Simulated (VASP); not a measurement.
Input of a VASP 6.6.1 run:

INCAR

```
PREC = Accurate
ENCUT = 520
EDIFF = 1E-7
ISMEAR = 0
SIGMA = 0.05
LREAL = F
LASPH = T
NELM = 150
ALGO = Normal
ISIF = 2
LWAVE = F
LCHARG = F
ISPIN = 2
MAGMOM = 0 7.28 0 0
LORBIT = 11
LMAXMIX = 6
GGA = PS
NBANDS = 34
```

KPOINTS

```
regular mesh
0
Gamma
  6 6 6
```

File POSCAR:

```
CmTlS2
1.0
    2.0457043495      1.1810879569      7.4611838829
   -2.0457043495      1.1810879569      7.4611838829
    0.0000000000     -2.3621759138      7.4611838829
Tl Cm S
1 1 2
Direct
    0.5000000000      0.5000000000      0.5000000000
    0.0000000000      0.0000000000      0.0000000000
    0.2667204838      0.2667204838      0.2667204838
    0.7332795162      0.7332795162      0.7332795162
```

Potentials or basis: VASP PAW PBE potentials, release 64 (Tl_d, Cm, S).

Command:

```bash
$ cat potpaw_PBE.64/Tl_d/POTCAR potpaw_PBE.64/Cm/POTCAR potpaw_PBE.64/S/POTCAR > POTCAR
$ mpirun -np 1 vasp_std > vasp.out
```

(1) Predict the band gap on the k mesh.

(2) What does it give for the pressure?

## Answers

(1) 0.71 eV (least direct gap 1.01 eV).

(2) -2.1 GPa.

Caveat: the magnetic or orbital state may not be the lowest; the PAW data sets were made with another functional, which shifts forces and pressure a little; spin-orbit coupling is left out, which moves the levels of the heavy elements.

Run time: the PBEsol single point behind this (4 atoms in its input) needed 22 min of wall time on one MPI rank of Intel Xeon Platinum 8488C (Sapphire Rapids). The host was shared with other jobs, which can slow a run.
